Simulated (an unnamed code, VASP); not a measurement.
# Two plane-wave programs on LiF

```
CELL_PARAMETERS angstrom
0.00000 2.09456 2.17512
2.09456 0.00000 2.17512
2.09456 2.09456 0.00000
ATOMIC_POSITIONS crystal
Li 0.00000 0.00000 0.00000
F 0.50000 0.50000 0.50000
```

Change from the starting cell: strain +0.040 along x and y, +0.080 along z, atoms carried along.

Alike in both runs: task single point; functional r2SCAN; k mesh 10 × 10 × 10; occupations gaussian, width 0.05 eV; no spin polarisation.

|  | VASP | unnamed code |
| --- | --- | --- |
| version | VASP 6.6.1 | unnamed code |
| potentials or method | VASP PAW PBE potentials, release 64 (Li_sv, F) | scalar-relativistic, plane waves, PAW |
| plane-wave cutoff (eV) | 520 | 500 |
| valence electrons in the cell | 10 | 10 |

The unnamed code gave:

| Quantity | Value |
| --- | --- |
| gap on the k mesh at the Fermi level (eV) | 8.71 |
| least direct gap on the mesh (eV) | 8.71 |

**Question.** Estimate VASP's values.

**Answer.** gap on the k mesh at the Fermi level (eV): 8.83; least direct gap on the mesh (eV): 8.83.

VASP's potentials were made for PBE, not for r2SCAN.

Noted on VASP's run: the cutoff is under 1.25 times that of the potentials, so the pressure is a little rough.

How long it took:

|  | VASP | unnamed code |
| --- | --- | --- |
| wall time | not given | 4.1 s |
| run on | 1 core | 1 thread |
| processor | Intel Xeon Platinum 8488C (Sapphire Rapids) | not recorded |
| launch command | `mpirun -np 1 vasp_std > vasp.out` | `dft run input.yaml --threads 1 --pin off --max-ram 1228MiB --backend cpu --events-out ev --progress --plain --runs-dir out` |

Each run was timed once on a host shared with other jobs, which can slow it. A run may also have computed things that aren't shown. The unnamed code was a development build.
